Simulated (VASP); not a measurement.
# Ta (P3_121) in VASP: relaxation of cell and atoms with r2SCAN

Aim: the relaxation of cell and atoms of Ta with r2SCAN.

All numbers are computed with VASP 6.6.1; they aren't measurements. Logs are shortened: lines on timing, memory, paths and dates and some standing lists are left out, and cuts for length are marked.

### 1 The cell of the first run

The structure is trigonal, space group P3_121 (No. 152). The conventional cell has a = 3.862 Å, b = 3.862 Å, c = 4.381 Å, α = 90.00°, β = 90.00°, γ = 120.00°. Within 2.8 Å of Ta (site symmetry 2) lie 2 Ta at 2.10 Å.

### 2 Relaxation of cell and atoms, r2SCAN

Contents of POSCAR:

```
Ta
1.0
    3.8615843961      0.0000000000      0.0000000000
   -1.9307921981      3.3442301859      0.0000000000
    0.0000000000      0.0000000000      4.3810967634
Ta
3
Direct
    0.2254000000      0.0000000000      0.3333333333
    0.0000000000      0.2254000000      0.6666666667
    0.7746000000      0.7746000000      0.0000000000
```

Contents of INCAR.step1:

```
ALGO = Normal
EDIFF = 1E-4
ENCUT = 600
GGA = PE
ISMEAR = 0
LASPH = T
LCHARG = F
LREAL = F
LWAVE = T
NELM = 100
PREC = Accurate
SIGMA = 0.1
```

Contents of INCAR.step2:

```
ALGO = Normal
EDIFF = 1E-6
EDIFFG = -0.04
ENCUT = 600
IBRION = 2
ISIF = 3
ISMEAR = 0
ISTART = 1
LASPH = T
LCHARG = F
LMIXTAU = T
LREAL = F
LWAVE = F
METAGGA = R2SCAN
NELM = 100
NSW = 90
PREC = Accurate
SIGMA = 0.1
```

Contents of KPOINTS:

```
k-points
0
Gamma
  6 6 4
```

Potentials or basis: VASP PAW PBE potentials, release 64 (Ta_pv).

Run with:

```
$ cat potpaw_PBE.64/Ta_pv/POTCAR > POTCAR
$ cp INCAR.step1 INCAR
$ mpirun -np 1 vasp_std > vasp.out
$ cp INCAR.step2 INCAR
$ mpirun -np 1 vasp_std > vasp.out
```

OUTCAR:

```text
EDIFF = 1E-6
   EDIFFG = -0.04
   ENCUT = 600
   IBRION = 2
   ISIF = 3
   ISMEAR = 0
   ISTART = 1
   LASPH = T
   LREAL = F
   METAGGA = R2SCAN
   NELM = 100
   NSW = 90
   PREC = Accurate

 ion  position               nearest neighbor table
   1  0.225  0.000  0.333-   3 2.10   2 2.10   3 3.04   3 3.04   2 3.04   2 3.04   2 3.29   3 3.29

   2  0.000  0.225  0.667-   3 2.10   1 2.10   3 3.04   3 3.04   1 3.04   1 3.04   1 3.29   3 3.29

   3  0.775  0.775  0.000-   1 2.10   2 2.10   2 3.04   1 3.04   1 3.04   2 3.04   1 3.29   2 3.29

  LATTYP: Found a hexagonal cell.
 ALAT       =     3.8615843961
 C/A-ratio  =     1.1345334749

  Lattice vectors:

 A1 = (   3.8615843961,   0.0000000000,   0.0000000000)
 A2 = (  -1.9307921981,   3.3442301859,   0.0000000000)
 A3 = (   0.0000000000,   0.0000000000,   4.3810967634)

Analysis of symmetry for initial positions (statically):
=====================================================================
 Subroutine PRICEL returns:
 Original cell was already a primitive cell.

 Routine SETGRP: Setting up the symmetry group for a
 hexagonal supercell.

 Subroutine GETGRP returns: Found  6 space group operations
 (whereof  2 operations were pure point group operations)
 out of a pool of 24 trial point group operations.

The static configuration has the point symmetry C_2 .
 The point group associated with its full space group is D_3 .

Analysis of symmetry for dynamics (positions and initial velocities):
=====================================================================
 Subroutine PRICEL returns:
 Original cell was already a primitive cell.

 Routine SETGRP: Setting up the symmetry group for a
 hexagonal supercell.

 Subroutine GETGRP returns: Found  6 space group operations
 (whereof  2 operations were pure point group operations)
 out of a pool of 24 trial point group operations.

The dynamic configuration has the point symmetry C_2 .
 The point group associated with its full space group is D_3 .

 Subroutine INISYM returns: Found  6 space group operations
 (whereof  2 operations are pure point group operations),
 and found     1 'primitive' translations

----------------------------------------------------------------------------------------

                                     Primitive cell

  volume of cell :      56.5776

[... 81 lines left out ...]
   ISTART =      1    job   : 0-new  1-cont  2-samecut
   ICHARG =      0    charge: 1-file 2-atom 10-const
   ISPIN  =      1    spin polarized calculation?
   LNONCOLLINEAR =      F non collinear calculations
   LSORBIT =      F    spin-orbit coupling
   LASPH  =      T    aspherical Exc in radial PAW
   ENCUT  =  600.0 eV  44.10 Ry    6.64 a.u.   7.71  7.71  8.75*2*pi/ulx,y,z
   NELM   =    100;   NELMIN=  2; NELMDL=  0     # of ELM steps
   EDIFF  = 0.1E-05   stopping-criterion for ELM
   LREAL  =      F    real-space projection
   EDIFFG = -.4E-01   stopping-criterion for IOM
   NSW    =     90    number of steps for IOM
   IBRION =      2    ionic relax: 0-MD 1-quasi-New 2-CG
   NFREE  =      1    steps in history (QN), initial steepest desc. (CG)
   ISIF   =      3    stress and relaxation
   ISYM   =      2    0-nonsym 1-usesym 2-fastsym
   POTIM  = 0.5000    time-step for ionic-motion
   TEBEG  =    0.0;   TEEND  =   0.0 temperature during run
   PSTRESS=    0.0 pullay stress
   NELECT =      33.0000    total number of electrons
   NUPDOWN=      -1.0000    fix difference up-down
   EMIN   =  10.00;   EMAX   =-10.00  energy-range for DOS
   EFERMI =   0.00;   METHOD = LEGACY
   ISMEAR =     0;   SIGMA  =   0.10  broadening in eV -4-tet -1-fermi 0-gaus
   EFERMI_NEDOS =   21; number of points for ismear=-14 and -15
   IALGO  =     38    algorithm
   IMIX   =      4    mixing-type and parameters
     AMIX     =   0.40;   BMIX     =  1.00
     AMIX_MAG =   1.60;   BMIX_MAG =  1.00
  volume/ion in A,a.u.               =      18.86       127.27
  Fermi-wavevector in a.u.,A,eV,Ry     =   1.367827  2.584819 25.455844  1.870952
  Thomas-Fermi vector in A             =   2.493845
   LORBIT       =      0    0 simple, 1 ext, 2 COOP (PROOUT), +10 PAW based schemes
   METAGGA = R2SCAN    functional components
   LHFCALC =     F    Hartree Fock is set to
   AEXX    =    0.0000 exact exchange contribution
   IVDW    =     0    specifies the selected vdW correction
   LEPSILON=     F    determine dielectric tensor
   LRPA    =     F    only Hartree local field effects (RPA)
 conjugate gradient relaxation of ions
 non-spin polarized calculation
 Gauss-broadening in eV      SIGMA  =   0.10
  energy-cutoff  :      600.00
  volume of cell :       56.58
 maximum number of plane-waves:      1908
 NGX is ok and might be reduce to    32

--------------------------------------- Ionic step        1  -------------------------------------------

 number of electron      33.0000004 magnetization

 Free energy of the ion-electron system (eV)
  ---------------------------------------------------
  ext. energy  EPLUGINS =         0.00000000
  ---------------------------------------------------
  free energy    TOTEN  =      -135.36810753 eV

  energy without entropy =     -135.35440663  energy(sigma->0) =     -135.36125708

------------------------ aborting loop because EDIFF is reached ----------------------------------------

  FORCE on cell =-STRESS in cart. coord.  units (eV):
  Direction    XX          YY          ZZ          XY          YZ          ZX
  --------------------------------------------------------------------------------------
  -------------------------------------------------------------------------------------
  Total       13.1832916     13.1832916     25.0895518     -0.0000000     -0.0000000      0.0000000
  in kB      373.3274320    373.3274320    710.4915989     -0.0000000     -0.0000000      0.0000000
  external PRESSURE =     485.7154876 kB  Pullay stress =       0.0000000 kB
[... 1213 lines left out ...]
     19       3.6128      0.00000
     20       4.2739      0.00000

[... ionic steps 4 to 26 ...]

--------------------------------------- Ionic step       27  -------------------------------------------

 number of electron      32.9999964 magnetization

------------------------ aborting loop because EDIFF is reached ----------------------------------------
[... 69 lines left out ...]
--------------------------------------- Ionic step       29  -------------------------------------------

 number of electron      32.9999963 magnetization

 Free energy of the ion-electron system (eV)
  ---------------------------------------------------
  ext. energy  EPLUGINS =         0.00000000
  ---------------------------------------------------
  free energy    TOTEN  =      -145.05846263 eV

  energy without entropy =     -145.04886820  energy(sigma->0) =     -145.05366542

 E-fermi :   5.4687     XC(G=0): -13.5765

 val. band max:        5.4102039010   @ k =   0.5000   0.0000   0.0000
 cond. band min:       5.4698483149   @ k =   0.5000   0.0000   0.0000
 fundamental gap:      0.0596444139
 Fermi energy:         5.4687229696
[... 580 lines left out ...]
  FREE ENERGIE OF THE ION-ELECTRON SYSTEM (eV)
  ---------------------------------------------------
  free  energy   TOTEN  =      -145.0584626316 eV

  energy  without entropy=     -145.0488682010  energy(sigma->0) =     -145.05366542

 reached required accuracy - stopping structural energy minimisation
```

It took 20 min on 1 thread of Intel Xeon 6975P-C (Granite Rapids), shared host; peak memory 0.23 GiB.

What came out:

* Free energy: -145.0585 eV
* Relaxed volume: 18.60 Å³/atom
* Relaxed cell: a = 2.986 Å, b = 2.986 Å, c = 7.227 Å, α = 90.00°, β = 90.00°, γ = 120.00°
* Space group after relaxing (to 0.1 Å): P3_121 (No. 152)
* Energy gained by relaxing: 3230.1 meV/atom
* Ionic steps: 29
* Pressure after relaxing: 0.0 GPa
* Largest force after relaxing: 0.031 eV/Å
* Band gap on the k mesh: zero (an odd number of electrons rules out a gap without spin polarisation)

Forces on the atoms (eV/Å):
```
Ta   0.031  0.000  0.000
Ta  -0.015  0.027  0.000
Ta  -0.015 -0.027  0.000
```

The path:
```tsv
step	energy change (eV)	largest force (eV/Å)	pressure (GPa)	volume (Å³)
1	0.0000	11.6441	48.57	56.58
2	1.0741	0.0238	-25.95	116.64
3	-5.1856	1.7049	-19.62	76.65
4	-5.3240	2.2608	-16.39	74.03
5	-5.3589	2.7203	-13.03	71.68
6	-6.7584	0.9158	4.98	59.31
7	-6.7588	0.8392	5.71	59.04
8	-6.8108	0.5020	-1.95	61.95
9	-6.8384	0.0708	0.70	60.80
10	-6.8384	0.0551	0.79	60.77
11	-6.8391	0.0527	-0.55	61.31
12	-6.8396	0.0113	-0.04	61.10
13	-6.8403	0.0150	-0.09	61.12
14	-6.8453	0.0257	-0.27	61.18
15	-6.8658	0.0462	-0.69	61.30
16	-6.9469	0.0822	-1.78	61.48
17	-7.2817	0.1404	-3.42	61.67
18	-8.2793	0.1979	-8.77	61.36
19	-9.4385	0.0248	-7.72	58.33
20	-9.6699	0.0352	-2.98	56.74
21	-9.2222	0.0408	11.33	52.83
22	-9.6860	0.0330	-1.01	56.07
23	-9.6868	0.0308	-2.04	56.35
24	-9.6870	0.0305	-1.90	56.31
25	-9.6871	0.0304	-1.94	56.33
26	-9.6877	0.0302	-1.76	56.27
27	-9.6893	0.0306	-1.11	56.10
28	-9.6903	0.0308	0.16	55.77
29	-9.6904	0.0308	-0.03	55.81
```

Final structure:
```xyz
3
Lattice="2.9862 0.0000 0.0000 -1.4931 2.5862 0.0000 0.0000 0.0000 7.2270" Properties=species:S:1:pos:R:3 pbc="T T T"
Ta   -0.5350    2.5862    2.4090
Ta    2.5072    0.8297    4.8180
Ta    1.0141    1.7564    0.0000
```

Levels at points of the mesh, in eV from the Fermi level:
```
           k point  band 13  band 14  band 15  band 16  band 17  band 18  band 19  band 20
(0.00, 0.00, 0.00)    -0.60    -0.60     0.44     0.44     0.62     0.67     0.71     0.71
(0.50, 0.00, 0.00)    -3.55    -1.33    -1.16    -0.06     0.00     1.25     1.29     2.92
(0.00, 0.00, 0.50)    -0.24    -0.24     0.31     0.31     0.65     0.84     0.92     0.92
(0.50, 0.00, 0.50)    -2.87    -2.81     0.25     0.40     0.47     0.68     0.79     3.98
```

Caveat: a cell axis changed by over 15 % at a fixed basis, so the end point is rough; the PAW data sets were made with another functional, which shifts forces and pressure a little; spin-orbit coupling is left out, which moves the levels of the heavy elements.

The gap in the log of VASP goes by the Fermi energy; the results here count the filled bands.